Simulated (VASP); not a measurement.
# GaP in VASP: a series of runs, part 2 of 2

VASP 6.6.1. The steps go on from the part before.

## Step 3: Single point, PBE

This run uses another cell than the first one, of 20.75 Å³/atom, 1.004 times its volume.

Input file INCAR:

```
SYSTEM = GaP
PREC = Accurate
ENCUT = 520
EDIFF = 1E-7
ISMEAR = 0
SIGMA = 0.02
LREAL = .FALSE.
LASPH = .TRUE.
NELM = 100
ALGO = Normal
ISIF = 2
LWAVE = .FALSE.
LCHARG = .FALSE.
GGA = PE
NBANDS = 16
ISYM = 0
```

Input file KPOINTS:

```
regular mesh
0
G
  7 5 13
  0 0 0
```

Input file POSCAR:

```
GaP
1.0
    3.8677061084      0.0000000000      0.0000000000
    0.0000000000      5.4697624338      0.0000000000
   -1.9338530542      2.7348812169      1.9614251459
Ga P
1 1
Direct
    0.0000000000      0.0000000000      0.0000000000
    0.5000000000      0.2500000000      0.0000000000
```

Potentials or basis: VASP PAW PBE potentials, release 64 (Ga_d, P).

On the command line:

```bash
> cat potpaw_PBE.64/Ga_d/POTCAR potpaw_PBE.64/P/POTCAR > POTCAR
> mpirun -np 1 vasp_std > vasp.out
```

OUTCAR:

```text
SYSTEM = GaP
   PREC = Accurate
   ENCUT = 520
   EDIFF = 1E-7
   ISMEAR = 0
   LREAL = .FALSE.
   LASPH = .TRUE.
   NELM = 100
   ISIF = 2
   GGA = PE
   ISYM = 0

 ion  position               nearest neighbor table
   1  0.000  0.000  0.000-   2 2.37   2 2.37   2 2.39   2 2.39
   2  0.500  0.250  0.000-   1 2.37   1 2.37   1 2.39   1 2.39

IMPORTANT INFORMATION: All symmetrisations will be switched off!
NOSYMM: (Re-)initialisation of all symmetry stuff for point group C_1.

----------------------------------------------------------------------------------------

                                     Primitive cell

  volume of cell :      41.4948

  direct lattice vectors                    reciprocal lattice vectors
     3.867706108  0.000000000  0.000000000     0.258551186  0.000000000  0.254916687
     0.000000000  5.469762434  0.000000000     0.000000000  0.182823297 -0.254916687
    -1.933853054  2.734881217  1.961425146     0.000000000  0.000000000  0.509833374

  length of vectors
     3.867706108  5.469762434  3.881565600     0.363085710  0.313698701  0.509833374

  position of ions in fractional coordinates (direct lattice)
     0.000000000  0.000000000  0.000000000
     0.500000000  0.250000000  0.000000000

  ion indices of the primitive-cell ions
   primitive index   ion index
                 1           1
                 2           2

----------------------------------------------------------------------------------------

 KPOINTS: regular mesh

Automatic generation of k-mesh.
 Grid dimensions read from file:
 generate k-points for:    7    5   13

 Generating k-lattice:

  Cartesian coordinates                     Fractional coordinates (reciprocal lattice)
     0.036935884  0.000000000  0.036416670     0.142857143  0.000000000  0.000000000
     0.000000000  0.036564659 -0.050983337     0.000000000  0.200000000  0.000000000
     0.000000000  0.000000000  0.039217952     0.000000000  0.000000000  0.076923077

  Length of vectors
     0.051869387  0.062739740  0.039217952

  Shift w.r.t. Gamma in fractional coordinates (k-lattice)
     0.000000000  0.000000000  0.000000000

 -----------------------------------------------------------------------------
|                                                                             |
|           W    W    AA    RRRRR   N    N  II  N    N   GGGG   !!!           |
|           W    W   A  A   R    R  NN   N  II  NN   N  G    G  !!!           |
|           W    W  A    A  R    R  N N  N  II  N N  N  G       !!!           |
|           W WW W  AAAAAA  RRRRR   N  N N  II  N  N N  G  GGG   !            |
|           WW  WW  A    A  R   R   N   NN  II  N   NN  G    G                |
|           W    W  A    A  R    R  N    N  II  N    N   GGGG   !!!           |
|                                                                             |
|     Your reciprocal lattice and k-lattice belong to different lattice       |
|     classes:                                                                |
|                                                                             |
|        The reciprocal lattice is face-centered orthorhombic,                |
|        whereas your k-lattice is triclinic.                                 |
|                                                                             |
|     Results are often still useful ...                                      |
|                                                                             |
 -----------------------------------------------------------------------------

 WARNING: IBZKPT: internal override: KBLOWUP is changed to .FALSE.
      ... skipping the blow-up phase ...

 Subroutine IBZKPT returns following result:
 ===========================================

 Found    228 irreducible k-points:

 Following reciprocal coordinates:
            Coordinates               Weight
  0.000000  0.000000  0.000000      1.000000
  0.142857  0.000000  0.000000      2.000000
  0.285714  0.000000 -0.000000      2.000000
  0.428571  0.000000  0.000000      2.000000
  0.000000  0.200000  0.000000      2.000000
  0.142857  0.200000 -0.000000      2.000000
[... 16 lines left out ...]
 -0.428571  0.000000  0.076923      2.000000
 -0.285714  0.000000  0.076923      2.000000
 [... further k-points ...]
   k-points           NKPTS =    228   k-points in BZ     NKDIM =    228   number of bands    NBANDS=     16
   number of dos      NEDOS =    301   number of ions     NIONS =      2
   total plane-waves  NPLWV =  37800
   dimension x,y,z NGX =    30 NGY =   42 NGZ =   30
   dimension x,y,z NGXF=    60 NGYF=   84 NGZF=   60
   ions per type =               1   1
   NGX,Y,Z   is equivalent  to a cutoff of  12.89, 12.77, 12.85 a.u.
   NGXF,Y,Z  is equivalent  to a cutoff of  25.79, 25.53, 25.70 a.u.
 SYSTEM =  GaP
   PREC   = accura    normal or accurate (medium, high low for compatibility)
   ISTART =      0    job   : 0-new  1-cont  2-samecut
   ICHARG =      2    charge: 1-file 2-atom 10-const
   ISPIN  =      1    spin polarized calculation?
   LNONCOLLINEAR =      F non collinear calculations
   LSORBIT =      F    spin-orbit coupling
   LASPH  =      T    aspherical Exc in radial PAW
   ENCUT  =  520.0 eV  38.22 Ry    6.18 a.u.   7.19 10.17  7.22*2*pi/ulx,y,z
   NELM   =    100;   NELMIN=  2; NELMDL= -5     # of ELM steps
   EDIFF  = 0.1E-06   stopping-criterion for ELM
   LREAL  =      F    real-space projection
   EDIFFG = 0.1E-05   stopping-criterion for IOM
   NSW    =      0    number of steps for IOM
   IBRION =     -1    ionic relax: 0-MD 1-quasi-New 2-CG
   NFREE  =      0    steps in history (QN), initial steepest desc. (CG)
   ISIF   =      2    stress and relaxation
   ISYM   =      0    0-nonsym 1-usesym 2-fastsym
   POTIM  = 0.5000    time-step for ionic-motion
   TEBEG  =    0.0;   TEEND  =   0.0 temperature during run
   PSTRESS=    0.0 pullay stress
   NELECT =      18.0000    total number of electrons
   NUPDOWN=      -1.0000    fix difference up-down
   EMIN   =  10.00;   EMAX   =-10.00  energy-range for DOS
   EFERMI =   0.00;   METHOD = LEGACY
   ISMEAR =     0;   SIGMA  =   0.02  broadening in eV -4-tet -1-fermi 0-gaus
   EFERMI_NEDOS =   21; number of points for ismear=-14 and -15
   IALGO  =     38    algorithm
   IMIX   =      4    mixing-type and parameters
     AMIX     =   0.40;   BMIX     =  1.00
     AMIX_MAG =   1.60;   BMIX_MAG =  1.00
  volume/ion in A,a.u.               =      20.75       140.01
  Fermi-wavevector in a.u.,A,eV,Ry     =   1.239275  2.341891 20.895870  1.535803
  Thomas-Fermi vector in A             =   2.373765
   LORBIT       =      0    0 simple, 1 ext, 2 COOP (PROOUT), +10 PAW based schemes
   GGA     = PE    functional components
   LHFCALC =     F    Hartree Fock is set to
   AEXX    =    0.0000 exact exchange contribution
   IVDW    =     0    specifies the selected vdW correction
   LEPSILON=     F    determine dielectric tensor
   LRPA    =     F    only Hartree local field effects (RPA)
 non-spin polarized calculation
 Gauss-broadening in eV      SIGMA  =   0.02
  energy-cutoff  :      520.00
  volume of cell :       41.49
 maximum number of plane-waves:      1134
 NGX is ok and might be reduce to    30
   NGX = 15   NGY = 21   NGZ = 15

 number of electron      18.0000003 magnetization

 Free energy of the ion-electron system (eV)
  ---------------------------------------------------
  ext. energy  EPLUGINS =         0.00000000
  ---------------------------------------------------
  free energy    TOTEN  =        -9.12392845 eV

  energy without entropy =       -9.12392845  energy(sigma->0) =       -9.12392845

 E-fermi :   4.5327     XC(G=0):  -9.7209

 val. band max:        4.4258660291   @ k =   0.0000   0.0000   0.0000
 cond. band min:       6.0186424985   @ k =   0.0000   0.0000   0.0000
 fundamental gap:      1.5927764694
 Fermi energy:         4.5327473537

 k-point     1 :       0.0000    0.0000    0.0000
  band No.  band energies     occupation
      1     -10.1110      2.00000
      2     -10.1081      2.00000
      3     -10.1074      2.00000
      4     -10.0172      2.00000
      5     -10.0156      2.00000
      6      -7.9061      2.00000
[... 8 lines left out ...]
     15      14.0949      0.00000
     16      14.2183      0.00000
[... 419 lines left out ...]
 k-point    24 :      -0.2857    0.0000    0.0769
  band No.  band energies     occupation
      1     -10.1586      2.00000
      2     -10.0882      2.00000
      3     -10.0857      2.00000
      4     -10.0248      2.00000
      5     -10.0097      2.00000
      6      -7.0983      2.00000
[... 8 lines left out ...]
     15      14.6330      0.00000
     16      16.0802      0.00000

 [... further k-points ...]
[... 5 lines left out ...]
  --------------------------------------------------------------------------------------
  -------------------------------------------------------------------------------------
  Total        0.3883445      0.1972966     -0.2371306      0.0001239     -0.0017848     -0.0000001
  in kB       14.9945732      7.6179216     -9.1559721      0.0047835     -0.0689124     -0.0000023
  external PRESSURE =       4.4855075 kB  Pullay stress =       0.0000000 kB

 VOLUME and BASIS-vectors are now :
 -----------------------------------------------------------------------------
  energy-cutoff  :      520.00
  volume of cell :       41.49
      direct lattice vectors                 reciprocal lattice vectors
     3.867706108  0.000000000  0.000000000     0.258551186  0.000000000  0.254916687
     0.000000000  5.469762434  0.000000000     0.000000000  0.182823297 -0.254916687
    -1.933853054  2.734881217  1.961425146     0.000000000  0.000000000  0.509833374

 POSITION                                       TOTAL-FORCE (eV/Angst)
 -----------------------------------------------------------------------------------
      0.00000      0.00000      0.00000        -0.000030     -0.096803     -0.000362
      1.93385      1.36744      0.00000         0.000030      0.096803      0.000362
 -----------------------------------------------------------------------------------
    total drift:                                0.000000      0.000018      0.000029

  FREE ENERGIE OF THE ION-ELECTRON SYSTEM (eV)
  ---------------------------------------------------
  free  energy   TOTEN  =        -9.1239284518 eV

  energy  without entropy=       -9.1239284518  energy(sigma->0) =       -9.12392845
```

Wall time 86 s (1 thread of Intel Xeon 6975P-C (Granite Rapids), shared host); peak memory 0.29 GiB.

Results:

| Item | Value |
| --- | --- |
| Free energy | -9.1239 eV |
| Pressure | 0.4 GPa |
| Largest force | 0.097 eV/Å |
| Band gap on the k mesh | 1.59 eV, direct |

Forces on the atoms (eV/Å):
```
Ga   0.000 -0.097  0.000
P    0.000  0.097  0.000
```
